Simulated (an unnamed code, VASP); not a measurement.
# Two plane-wave programs on Co

INCAR

```
AGGAC = 1.0
AGGAX = 1.0
ALDAC = 0.0
ALDAX = 1.0
ALGO = Normal
EDIFF = 1E-6
ENCUT = 520
GGA = B5
ISIF = 2
ISMEAR = -1
ISPIN = 2
LASPH = True
LCHARG = False
LMAXMIX = 4
LORBIT = 11
LREAL = False
LWAVE = False
MAGMOM = -1.736 -1.736
NBANDS = 20
NELM = 150
PREC = Accurate
SIGMA = 0.05
```

Contents of KPOINTS:

```
k-points
0
Gamma
  12 12 12
```

The input POSCAR:

```
Co
1.0
    0.0000000000      2.4706282269      2.4706282269
    2.4706282269      0.0000000000      2.4706282269
    2.4706282269      2.4706282269      0.0000000000
Co
2
Direct
    0.1250000000      0.1250000000      0.1250000000
    0.8750000000      0.8750000000      0.8750000000
```

Input for the unnamed code:

```yaml
crystal:
  lattice:
    - [0.0, 2.4706282269, 2.4706282269]
    - [2.4706282269, 0.0, 2.4706282269]
    - [2.4706282269, 2.4706282269, 0.0]
  atoms:
    - { symbol: Co, position: [0.125, 0.125, 0.125], spin: -1.736 }
    - { symbol: Co, position: [0.875, 0.875, 0.875], spin: -1.736 }
hamiltonian:
  xc: blyp
  pseudopotentials:
    kind: paw
    paw:
      Co: "pseudopotentials/Co.paw"
basis:
  ecutwfc: 420
  fft_grid_basis: typed
kpoints:
  mp_grid: { grid: [12, 12, 12], shift: [0, 0, 0] }
magnetization:
  spin_polarized: true
scf:
  occupations: { method: fermi_dirac, width: 0.05 }
  lower_state_search: "off"
output:
  stress: true
```

Alike in both runs: task single point; functional BLYP; k mesh 12 × 12 × 12; occupations fermi-dirac, width 0.05 eV; collinear spin.

|  | VASP | unnamed code |
| --- | --- | --- |
| version | VASP 6.6.1 | unnamed code |
| potentials or method | VASP PAW PBE potentials, release 64 (Co) | plane waves (420 eV) with PAW, scalar-relativistic |
| plane-wave cutoff (eV) | 520 | 420 |
| valence electrons in the cell | 18 | 34 |

```tsv
	VASP	unnamed code	unnamed code less VASP
pressure (GPa)	5.2	14.7	+9.54
net moment per atom (μB)	0.60	1.59	+0.989
size of the moment on the site where the two differ most (μB)	0.59	1.58	+0.998
```

The net moments are unlike, so the other rows may belong to different states. VASP's potentials were made for PBE, not for BLYP. Site moments also hang on the region over which each program counts them. VASP's potentials hold 18 valence electrons a cell and the unnamed code's 34, so a difference there can come from the potentials and not from the codes.
